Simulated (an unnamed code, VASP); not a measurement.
# One calculation of Ru, two programs

```xyz
4
Lattice="1.3512 2.3404 0.0000 0.0000 0.0000 4.2638 4.0554 -2.3414 0.0000" Properties=species:S:1:pos:R:3 pbc="T T T"
Ru    1.3528    0.7792    3.1978
Ru    2.7049   -1.5617    3.1978
Ru    4.0539   -0.7802    1.0659
Ru    1.3505   -0.7797    1.0659
```

Alike in both runs: functional r2SCAN; k mesh 16 × 10 × 10; occupations gaussian, width 0.1 eV; no spin polarisation.

The unnamed code relaxed the structure, and its values are those at the end. VASP's run is a single point on that final structure, the one shown.

|  | VASP | unnamed code |
| --- | --- | --- |
| version | VASP 6.6.1 | unnamed code |
| potentials or method | VASP PAW PBE potentials, release 64 (Ru_pv) | scalar-relativistic, plane waves, PAW |
| plane-wave cutoff (eV) | 550 | 500 |
| valence electrons in the cell | 56 | 64 |

```tsv
	VASP	unnamed code	unnamed code less VASP
gap on the k mesh at the Fermi level (eV)	none	none	-
pressure (GPa)	1.6	0.0	-1.56
```

VASP's potentials were made for PBE, not for r2SCAN. A gap of «none» marks a metal or a gap that the smearing closes. VASP's potentials hold 56 valence electrons a cell and the unnamed code's 64, so a difference there can come from the potentials and not from the codes.

Cost of the runs:

|  | unnamed code | VASP |
| --- | --- | --- |
| wall time | 8.1 min | not given |
| run on | 1 thread | 1 core |
| processor | Intel Xeon at 2.5 GHz (Skylake/Cascade Lake) | Intel Xeon 8259CL |
| launch command | `dft run input.yaml --threads 1 --pin off --max-ram 2560MiB --backend cpu --events-out ev --progress --plain --runs-dir out` | `mpirun -np 1 vasp_std > vasp.out` |

Each time is that of a single run on a shared host, so it is rough. The unnamed code's time covers its whole relaxation, of 4 steps. The unnamed code was a development build.
